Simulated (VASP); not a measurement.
# Be2CdSe3 (P6/mmm) in VASP: a series of runs

Be2CdSe3 is run at these levels: PBE; tasks: single point, relaxation of cell and atoms.

Everything below comes from runs of VASP 6.6.1. Logs are shortened: lines on timing, memory, paths and dates and some standing lists are left out, and cuts for length are marked.

## 1. The cell of the first run

Symmetry: P6/mmm, No. 191, hexagonal system. Conventional cell: a = 7.229 Å, b = 7.229 Å, c = 2.664 Å, α = 90.00°, β = 90.00°, γ = 120.00°. Within 3.3 Å of Be (site symmetry -6m2) lie 6 Se at 2.48 Å and 2 Be at 2.66 Å. Cd (site symmetry 6/mmm) has 2 Cd at 2.66 Å within 3.5 Å. Se (site symmetry mmm) has 4 Be at 2.48 Å and 2 Se at 2.66 Å within 3.3 Å.

The cell was generated, and may not be a known phase.

## 2. Single point, PBE

Input file INCAR:

```
PREC = Accurate ; ENCUT = 600
EDIFF = 1E-6 ; ISMEAR = 0
SIGMA = 0.15 ; LREAL = F
LASPH = T ; NELM = 120
ALGO = Normal ; ISIF = 2
LWAVE = F ; LCHARG = F
GGA = PE ; NBANDS = 26
GGA_COMPAT = F
```

Input file KPOINTS:

```
Automatic mesh
0
Gamma
  3 3 3
```

Input file POSCAR:

```
Be2CdSe3
1.0
    7.2290474297      0.0000000035      0.0000000000
   -3.6145237179      6.2605387176      0.0000000000
    0.0000000000      0.0000000000      2.6641666427
Be Cd Se
2 1 3
Direct
    0.3333333333      0.6666666667      0.0000000000
    0.6666666667      0.3333333333      0.0000000000
    0.0000000000      0.0000000000      0.0000000000
    0.5000000000      0.0000000000      0.5000000000
    0.5000000000      0.5000000000      0.5000000000
    0.0000000000      0.5000000000      0.5000000000
```

Potentials or basis: VASP PAW PBE potentials, release 64 (Be, Cd, Se).

Launch:

```console
$ cat potpaw_PBE.64/Be/POTCAR potpaw_PBE.64/Cd/POTCAR potpaw_PBE.64/Se/POTCAR > POTCAR
$ mpirun -np 1 vasp_std > vasp.out
```

OUTCAR:

```text
PREC = Accurate
   ENCUT = 600
   EDIFF = 1E-6
   ISMEAR = 0
   LREAL = F
   LASPH = T
   NELM = 120
   ISIF = 2
   GGA = PE

 ion  position               nearest neighbor table
   1  0.333  0.667  0.000-   6 2.48   6 2.48   4 2.48   4 2.48   5 2.48   5 2.48
   2  0.667  0.333  0.000-   6 2.48   6 2.48   4 2.48   4 2.48   5 2.48   5 2.48
   3  0.000  0.000  0.000-
   4  0.500  0.000  0.500-   1 2.48   2 2.48   1 2.48   2 2.48
   5  0.500  0.500  0.500-   1 2.48   2 2.48   1 2.48   2 2.48
   6  0.000  0.500  0.500-   1 2.48   2 2.48   1 2.48   2 2.48

  LATTYP: Found a hexagonal cell.
 ALAT       =     7.2290474297
 C/A-ratio  =     0.3685363346

  Lattice vectors:

 A1 = (   7.2290474297,   0.0000000035,   0.0000000000)
 A2 = (  -3.6145237179,   6.2605387176,   0.0000000000)
 A3 = (   0.0000000000,   0.0000000000,   2.6641666427)

Analysis of symmetry for initial positions (statically):
=====================================================================
 Subroutine PRICEL returns:
 Original cell was already a primitive cell.

 Routine SETGRP: Setting up the symmetry group for a
 hexagonal supercell.

 Subroutine GETGRP returns: Found 24 space group operations
 (whereof 24 operations were pure point group operations)
 out of a pool of 24 trial point group operations.

The static configuration has the point symmetry D_6h.

Analysis of symmetry for dynamics (positions and initial velocities):
=====================================================================
 Subroutine PRICEL returns:
 Original cell was already a primitive cell.

 Routine SETGRP: Setting up the symmetry group for a
 hexagonal supercell.

 Subroutine GETGRP returns: Found 24 space group operations
 (whereof 24 operations were pure point group operations)
 out of a pool of 24 trial point group operations.

The dynamic configuration has the point symmetry D_6h.

 Subroutine INISYM returns: Found 24 space group operations
 (whereof 24 operations are pure point group operations),
 and found     1 'primitive' translations

----------------------------------------------------------------------------------------

                                     Primitive cell

  volume of cell :     120.5741

  direct lattice vectors                    reciprocal lattice vectors
     7.229047430  0.000000003  0.000000000     0.138330812  0.079865332  0.000000000
    -3.614523718  6.260538718  0.000000000    -0.000000000  0.159730663  0.000000000
     0.000000000  0.000000000  2.664166643     0.000000000  0.000000000  0.375351896

  length of vectors
     7.229047430  7.229047430  2.664166643     0.159730663  0.159730663  0.375351896

  position of ions in fractional coordinates (direct lattice)
     0.333333333  0.666666667  0.000000000
     0.666666667  0.333333333  0.000000000
     0.000000000  0.000000000  0.000000000
     0.500000000  0.000000000  0.500000000
     0.500000000  0.500000000  0.500000000
     0.000000000  0.500000000  0.500000000

  ion indices of the primitive-cell ions
   primitive index   ion index
                 1           1
                 2           2
                 3           3
                 4           4
                 5           5
                 6           6

----------------------------------------------------------------------------------------

 KPOINTS: Automatic mesh

Automatic generation of k-mesh.
 Grid dimensions read from file:
 generate k-points for:    3    3    3

 Generating k-lattice:

  Cartesian coordinates                     Fractional coordinates (reciprocal lattice)
     0.046110271  0.026621777  0.000000000     0.333333333  0.000000000  0.000000000
    -0.000000000  0.053243554  0.000000000     0.000000000  0.333333333  0.000000000
     0.000000000  0.000000000  0.125117299     0.000000000  0.000000000  0.333333333

  Length of vectors
     0.053243554  0.053243554  0.125117299

  Shift w.r.t. Gamma in fractional coordinates (k-lattice)
     0.000000000  0.000000000  0.000000000

 Subroutine IBZKPT returns following result:
 ===========================================

 Found      6 irreducible k-points:

 Following reciprocal coordinates:
            Coordinates               Weight
  0.000000  0.000000  0.000000      1.000000
  0.333333 -0.000000  0.000000      6.000000
  0.333333  0.333333  0.000000      2.000000
  0.000000  0.000000  0.333333      2.000000
  0.333333 -0.000000  0.333333     12.000000
  0.333333  0.333333  0.333333      4.000000
   k-points           NKPTS =      6   k-points in BZ     NKDIM =      6   number of bands    NBANDS=     26
   number of dos      NEDOS =    301   number of ions     NIONS =      6
   total plane-waves  NPLWV =  86400
   dimension x,y,z NGX =    60 NGY =   60 NGZ =   24
   dimension x,y,z NGXF=   120 NGYF=  120 NGZF=   48
   ions per type =               2   1   3
   NGX,Y,Z   is equivalent  to a cutoff of  13.80, 13.80, 14.98 a.u.
   NGXF,Y,Z  is equivalent  to a cutoff of  27.60, 27.60, 29.95 a.u.
 SYSTEM =  unknown system
   PREC   = accura    normal or accurate (medium, high low for compatibility)
   ISTART =      0    job   : 0-new  1-cont  2-samecut
   ICHARG =      2    charge: 1-file 2-atom 10-const
   ISPIN  =      1    spin polarized calculation?
   LNONCOLLINEAR =      F non collinear calculations
   LSORBIT =      F    spin-orbit coupling
   LASPH  =      T    aspherical Exc in radial PAW
   ENCUT  =  600.0 eV  44.10 Ry    6.64 a.u.  14.44 14.44  5.32*2*pi/ulx,y,z
   NELM   =    120;   NELMIN=  2; NELMDL= -5     # of ELM steps
   EDIFF  = 0.1E-05   stopping-criterion for ELM
   LREAL  =      F    real-space projection
   EDIFFG = 0.1E-04   stopping-criterion for IOM
   NSW    =      0    number of steps for IOM
   IBRION =     -1    ionic relax: 0-MD 1-quasi-New 2-CG
   NFREE  =      0    steps in history (QN), initial steepest desc. (CG)
   ISIF   =      2    stress and relaxation
   ISYM   =      2    0-nonsym 1-usesym 2-fastsym
   POTIM  = 0.5000    time-step for ionic-motion
   TEBEG  =    0.0;   TEEND  =   0.0 temperature during run
   PSTRESS=    0.0 pullay stress
   NELECT =      34.0000    total number of electrons
   NUPDOWN=      -1.0000    fix difference up-down
   EMIN   =  10.00;   EMAX   =-10.00  energy-range for DOS
   EFERMI =   0.00;   METHOD = LEGACY
   ISMEAR =     0;   SIGMA  =   0.15  broadening in eV -4-tet -1-fermi 0-gaus
   EFERMI_NEDOS =   21; number of points for ismear=-14 and -15
   IALGO  =     38    algorithm
   IMIX   =      4    mixing-type and parameters
     AMIX     =   0.40;   BMIX     =  1.00
     AMIX_MAG =   1.60;   BMIX_MAG =  1.00
  volume/ion in A,a.u.               =      20.10       135.61
  Fermi-wavevector in a.u.,A,eV,Ry     =   1.073536  2.028688 15.680422  1.152478
  Thomas-Fermi vector in A             =   2.209338
   LORBIT       =      0    0 simple, 1 ext, 2 COOP (PROOUT), +10 PAW based schemes
   GGA     = PE    functional components
   LHFCALC =     F    Hartree Fock is set to
   AEXX    =    0.0000 exact exchange contribution
   IVDW    =     0    specifies the selected vdW correction
   LEPSILON=     F    determine dielectric tensor
   LRPA    =     F    only Hartree local field effects (RPA)
 non-spin polarized calculation
 Gauss-broadening in eV      SIGMA  =   0.15
  energy-cutoff  :      600.00
  volume of cell :      120.57
 maximum number of plane-waves:      4049
 NGX is ok and might be reduce to    60

 number of electron      34.0000005 magnetization

 Free energy of the ion-electron system (eV)
  ---------------------------------------------------
  ext. energy  EPLUGINS =         0.00000000
  ---------------------------------------------------
  free energy    TOTEN  =       -19.42471393 eV

  energy without entropy =      -19.40181565  energy(sigma->0) =      -19.41326479

 E-fermi :   3.8269     XC(G=0):  -9.5382

 val. band max:        3.7650482444   @ k =   0.0000   0.0000   0.3333
 cond. band min:       3.8923575921   @ k =   0.3333   0.3333   0.3333
 fundamental gap:      0.1273093477
 Fermi energy:         3.8268989248

 k-point     1 :       0.0000    0.0000    0.0000
  band No.  band energies     occupation
      1     -12.1163      2.00000
      2     -11.2204      2.00000
      3     -11.2204      2.00000
      4      -5.1322      2.00000
      5      -4.9718      2.00000
      6      -3.7815      2.00000
[... 18 lines left out ...]
     25      10.4194      0.00000
     26      11.0358      0.00000

 k-point     2 :       0.3333   -0.0000    0.0000
  band No.  band energies     occupation
      1     -11.9568      2.00000
      2     -11.4504      2.00000
      3     -11.2236      2.00000
      4      -4.9718      2.00000
      5      -4.5363      2.00000
      6      -3.8147      2.00000
[... 18 lines left out ...]
     25      10.6854      0.00000
     26      11.5456      0.00000

 k-point     3 :       0.3333    0.3333    0.0000
  band No.  band energies     occupation
      1     -11.7187      2.00000
      2     -11.7187      2.00000
      3     -11.2288      2.00000
      4      -4.9718      2.00000
      5      -3.8754      2.00000
      6      -3.8754      2.00000
[... 18 lines left out ...]
     25      11.3014      0.00000
     26      11.3014      0.00000

 k-point     4 :       0.0000    0.0000    0.3333
  band No.  band energies     occupation
      1     -10.2094      2.00000
      2      -9.2603      2.00000
      3      -9.2603      2.00000
      4      -4.0177      2.00000
      5      -4.0177      2.00000
      6      -3.6491      2.00000
[... 18 lines left out ...]
     25       9.6584      0.00000
     26       9.6758      0.00000

 k-point     5 :       0.3333   -0.0000    0.3333
  band No.  band energies     occupation
      1     -10.0441      2.00000
      2      -9.5081      2.00000
      3      -9.2635      2.00000
      4      -4.0117      2.00000
      5      -4.0050      2.00000
      6      -3.6561      2.00000
[... 18 lines left out ...]
     25       8.5538      0.00000
     26       9.5565      0.00000

 k-point     6 :       0.3333    0.3333    0.3333
  band No.  band energies     occupation
      1      -9.7945      2.00000
      2      -9.7945      2.00000
      3      -9.2676      2.00000
      4      -4.0042      2.00000
      5      -4.0042      2.00000
      6      -3.6576      2.00000
[... 18 lines left out ...]
     25       8.3572      0.00000
     26       8.6701      0.00000

------------------------ aborting loop because EDIFF is reached ----------------------------------------

  FORCE on cell =-STRESS in cart. coord.  units (eV):
  Direction    XX          YY          ZZ          XY          YZ          ZX
  --------------------------------------------------------------------------------------
  -------------------------------------------------------------------------------------
  Total        0.1971929      0.1971929      0.2966329     -0.0000000     -0.0000000      0.0000000
  in kB        2.6202803      2.6202803      3.9416284     -0.0000000     -0.0000000      0.0000000
  external PRESSURE =       3.0607297 kB  Pullay stress =       0.0000000 kB

 VOLUME and BASIS-vectors are now :
 -----------------------------------------------------------------------------
  energy-cutoff  :      600.00
  volume of cell :      120.57
      direct lattice vectors                 reciprocal lattice vectors
     7.229047430  0.000000003  0.000000000     0.138330812  0.079865332  0.000000000
    -3.614523718  6.260538718  0.000000000    -0.000000000  0.159730663  0.000000000
     0.000000000  0.000000000  2.664166643     0.000000000  0.000000000  0.375351896

 POSITION                                       TOTAL-FORCE (eV/Angst)
 -----------------------------------------------------------------------------------
     -0.00000      4.17369      0.00000         0.000000      0.000000      0.000000
      3.61452      2.08685      0.00000         0.000000     -0.000000      0.000000
      0.00000      0.00000      0.00000        -0.000000      0.000000      0.000000
      3.61452      0.00000      1.33208        -0.000000      0.000000      0.000000
      1.80726      3.13027      1.33208        -0.000000      0.000000      0.000000
     -1.80726      3.13027      1.33208        -0.000000      0.000000      0.000000
 -----------------------------------------------------------------------------------
    total drift:                                0.000000     -0.000000      0.000000

  FREE ENERGIE OF THE ION-ELECTRON SYSTEM (eV)
  ---------------------------------------------------
  free  energy   TOTEN  =       -19.4247139258 eV

  energy  without entropy=      -19.4018156502  energy(sigma->0) =      -19.41326479
```

It took 24 s on 1 thread of Intel Xeon 8481C, shared host; peak memory 0.28 GiB.

What came out:

```
Free energy            : -19.4247 eV
Pressure               : 0.3 GPa
Band gap on the k mesh : zero (bands 17 and 18 overlap by 2.76 eV)
```

Caveat: the k points lie up to 0.79 Å⁻¹ apart, too coarse for converged energies and pressures of a metal.

## 3. Relaxation of cell and atoms, PBE

This run uses another cell than the first one, of 18.99 Å³/atom.

Input file INCAR:

```
PREC = Accurate
ENCUT = 600
EDIFF = 1E-7
ISMEAR = 0
SIGMA = 0.15
LREAL = F
LASPH = T
NELM = 120
ALGO = Normal
ISIF = 3
LWAVE = F
LCHARG = F
GGA = PE
IBRION = 2
NSW = 36
EDIFFG = -0.08
GGA_COMPAT = F
NELMIN = 4
```

Input file KPOINTS:

```
regular mesh
0
Gamma
  3 3 3
```

Input file POSCAR:

```
Be2CdSe3
1.0
    6.0110034700      0.0000000000      0.0000000000
   -3.0055017400      5.2056817100      0.0000000000
    0.0000000000      0.0000000000      3.6415697300
Be Cd Se
2 1 3
Direct
    0.3333333300      0.6666666700      0.0000000000
    0.6666666700      0.3333333300      0.0000000000
    0.0000000000      0.0000000000      0.0000000000
    0.5000000000      0.0000000000      0.5000000000
    0.5000000000      0.5000000000      0.5000000000
    0.0000000000      0.5000000000      0.5000000000
```

Potentials or basis: VASP PAW PBE potentials, release 64 (Be, Cd, Se).

Launch:

```console
$ cat potpaw_PBE.64/Be/POTCAR potpaw_PBE.64/Cd/POTCAR potpaw_PBE.64/Se/POTCAR > POTCAR
$ mpirun -np 1 vasp_std > vasp.out
```

It took 5.8 min on 1 thread of Intel Xeon 8481C, shared host; peak memory 0.26 GiB.

Results (log left out):

| Item | Value |
| --- | --- |
| Free energy | -19.4205 eV |
| Relaxed volume | 20.18 Å³/atom |
| Relaxed cell | a = 7.239 Å, b = 7.239 Å, c = 2.668 Å, α = 90.00°, β = 90.00°, γ = 120.00° |
| Space group after relaxing (to 0.1 Å) | P6/mmm (No. 191) |
| Energy gained by relaxing | 405.2 meV/atom |
| Ionic steps | 11 |
| Pressure after relaxing | 0.0 GPa |
| Band gap on the k mesh | zero (bands 17 and 18 overlap by 2.76 eV) |

Step by step:
```csv
step,energy change (eV),largest force (eV/Å),pressure (GPa),volume (Å³)
1,0.0000,0.0000,0.70,113.95
2,-0.1390,0.0000,0.23,115.25
3,-0.2215,0.0000,0.04,116.73
4,-0.6525,0.0000,-0.72,118.79
5,-2.4077,0.0000,1.72,118.79
6,-2.3367,0.0000,-0.63,119.27
7,-2.4244,0.0000,0.89,118.97
8,-2.4145,0.0000,-1.55,124.13
9,-2.4297,0.0000,-0.07,120.86
10,-2.4222,0.0000,0.27,121.55
11,-2.4314,0.0000,0.02,121.07
```

Final structure:
```
CELL_PARAMETERS angstrom
7.23912 0.00000 0.00000
-3.61956 6.26926 0.00000
0.00000 0.00000 2.66763
ATOMIC_POSITIONS crystal
Be 0.33333 0.66667 0.00000
Be 0.66667 0.33333 0.00000
Cd 0.00000 0.00000 0.00000
Se 0.50000 0.00000 0.50000
Se 0.50000 0.50000 0.50000
Se 0.00000 0.50000 0.50000
```

Levels at points of the mesh, in eV from the Fermi level:
```tsv
k point	band 13	band 14	band 15	band 16	band 17	band 18	band 19	band 20
(0.00, 0.00, 0.00)	-3.44	-3.44	-2.33	-1.16	2.01	2.01	2.34	3.51
```

Caveat: the k points lie up to 0.79 Å⁻¹ apart in the final cell, too coarse for converged energies and pressures of a metal; a cell axis changed by over 15 % at a fixed basis, so the end point is rough.

## 4. Single point, PBE

This run uses another cell than the first one, of 20.35 Å³/atom.

Input file INCAR:

```
SYSTEM = Be2CdSe3
PREC = Accurate
ENCUT = 600
EDIFF = 1E-6
ISMEAR = 0
SIGMA = 0.15
LREAL = .FALSE.
LASPH = .TRUE.
NELM = 120
ALGO = Normal
ISIF = 2
LWAVE = .FALSE.
LCHARG = .TRUE.
GGA = PE
LELF = .TRUE.
LVHAR = .TRUE.
NBANDS = 26
GGA_COMPAT = .FALSE.
```

Input file KPOINTS:

```
Automatic mesh
0
G
  3 3 2
  0 0 0
```

Input file POSCAR:

```
Be2CdSe3
1.0
    6.2555835601      0.0000000000      0.0000000000
   -3.1277917801      5.4174942786      0.0000000000
    0.0000000000      0.0000000000      3.6020664192
Be Cd Se
2 1 3
Direct
    0.3333333333      0.6666666667      0.0000000000
    0.6666666667      0.3333333333      0.0000000000
    0.0000000000      0.0000000000      0.5000000000
    0.5000000000      0.0000000000      0.5000000000
    0.0000000000      0.5000000000      0.5000000000
    0.5000000000      0.5000000000      0.5000000000
```

Launch:

```console
$ cat potpaw_PBE.64/Be/POTCAR potpaw_PBE.64/Cd/POTCAR potpaw_PBE.64/Se/POTCAR > POTCAR
$ mpirun -np 1 vasp_std > vasp.out
```

Wall time 30 s (1 thread of Intel Xeon (Emerald Rapids), shared host); peak memory 0.26 GiB.

It converged, with:

```yaml
Free_energy: -16.1662 eV
Pressure: -0.1 GPa
Band_gap_on_the_k_mesh: zero (bands 17 and 18 overlap by 0.40 eV)
```

Stress tensor (GPa, compression positive):
```
-0.08  0.00  0.00
 0.00 -0.08  0.00
 0.00  0.00 -0.26
```

Levels at points of the mesh, in eV from the Fermi level:
```csv
k point,band 13,band 14,band 15,band 16,band 17,band 18,band 19,band 20,band 21,band 22
"(0.00, 0.00, 0.00)",-3.01,-0.61,-0.61,-0.08,-0.08,-0.02,0.79,2.48,3.12,3.12
"(0.00, 0.00, 0.50)",-4.11,-4.11,-1.33,-0.95,0.38,0.87,0.87,1.34,1.47,1.47
```

Caveat: the k points lie up to 0.87 Å⁻¹ apart, too coarse for converged energies, forces and pressures; semilocal functionals underestimate gaps, and a narrow one can read as zero.

## 5. Summary

| task | cell | k mesh | gap on the mesh (eV) | pressure (GPa) |
| --- | --- | --- | --- | --- |
| single point | a = 7.229, b = 7.229, c = 2.664 Å, angles 90.0, 90.0, 120.0°, 6 atoms, atomic positions A | 3 × 3 × 3 | none | 0.3 |
| relaxation of cell and atoms | relaxed from a = 6.011, b = 6.011, c = 3.642 Å, angles 90.0, 90.0, 120.0°, 6 atoms, atomic positions A | 3 × 3 × 3 | none | 0.0 |
| single point | a = 6.256, b = 6.256, c = 3.602 Å, angles 90.0, 90.0, 120.0°, 6 atoms, atomic positions B | 3 × 3 × 2 | none | -0.1 |

Alike in all rows: level PBE; potentials or basis VASP PAW PBE potentials, release 64 (Be, Cd, Se); no spin polarisation; cutoff (eV) 600; smearing gaussian 0.15 eV.

Caveats: all runs use coarse meshes; a cell axis changed by over 15 % at a fixed basis, so the end point is rough (at least some runs); semilocal functionals underestimate gaps, and a narrow one can read as zero (at least some runs).

Absolute energies hang on the potentials; compare differences alone.

The gap in the log of VASP goes by the Fermi energy; the results here count the filled bands.